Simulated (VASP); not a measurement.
Input of a VASP 6.6.1 run:

POSCAR

```
CdS
1.0
    0.0000000000      2.9392148416      2.9392148416
    2.9392148416      0.0000000000      2.9392148416
    2.9392148416      2.9392148416      0.0000000000
Cd S
1 1
Direct
    0.0000000000      0.0000000000      0.0000000000
    0.2500000000      0.2500000000      0.2500000000
```

File INCAR.step1:

```
SYSTEM = CdS
PREC = Accurate
ENCUT = 500
EDIFF = 1E-8
ISMEAR = 0
SIGMA = 0.01
LREAL = .FALSE.
LASPH = .TRUE.
NELM = 100
ALGO = Normal
LWAVE = .TRUE.
LCHARG = .FALSE.
GGA = PE
```

The input INCAR.step2:

```
SYSTEM = CdS
PREC = Accurate
ENCUT = 500
EDIFF = 1E-8
ISMEAR = 0
SIGMA = 0.01
LREAL = .FALSE.
LASPH = .TRUE.
NELM = 1
ALGO = Exact
LWAVE = .TRUE.
LCHARG = .FALSE.
GGA = PE
NBANDS = 220
LOPTICS = .TRUE.
ISTART = 1
```

The input INCAR.step3:

```
SYSTEM = CdS
PREC = Accurate
ENCUT = 500
EDIFF = 1E-8
ISMEAR = 0
SIGMA = 0.01
LREAL = .FALSE.
LASPH = .TRUE.
ALGO = EVGW0
LWAVE = .FALSE.
LCHARG = .FALSE.
GGA = PE
NELMGW = 1
NBANDS = 220
ENCUTGW = 150.0
NOMEGA = 96
PRECFOCK = Fast
ISTART = 1
NBANDSGW = 17
OMEGAMAX = 20
```

Contents of KPOINTS:

```
Automatic mesh
0
G
  4 4 4
  0 0 0
```

Potentials or basis: VASP PAW PBE potentials, release 64 (Cd_GW, S_GW).

Command:

```bash
$ cat potpaw_PBE.64/Cd_GW/POTCAR potpaw_PBE.64/S_GW/POTCAR > POTCAR
$ cp INCAR.step1 INCAR
$ mpirun -np 1 vasp_std > vasp.out
$ cp INCAR.step2 INCAR
$ mpirun -np 1 vasp_std > vasp.out
$ cp INCAR.step3 INCAR
$ mpirun -np 1 vasp_std > vasp.out
```

(1) Estimate the quasiparticle gap.

(2) Predict the least direct quasiparticle gap.

(3) What does it give for the least direct gap of the starting levels on the mesh?

(4) What does it give for the band gap of the starting levels on the mesh?

## Answers

(1) 1.85 eV.

(2) 1.85 eV.

(3) 1.08 eV.

(4) 1.08 eV.

Caveat: the k points lie up to 0.46 Å⁻¹ apart; bands, screening cutoff and mesh are small and nothing is extrapolated, so the quasiparticle values aren't converged; the structure was generated, so it needn't be the stable form of CdS.

Time and hardware: the VASP run behind this (2 atoms in its input) took 3.6 min of wall time on one MPI rank of Intel Xeon 6975P-C (Granite Rapids). The host was shared with other jobs.
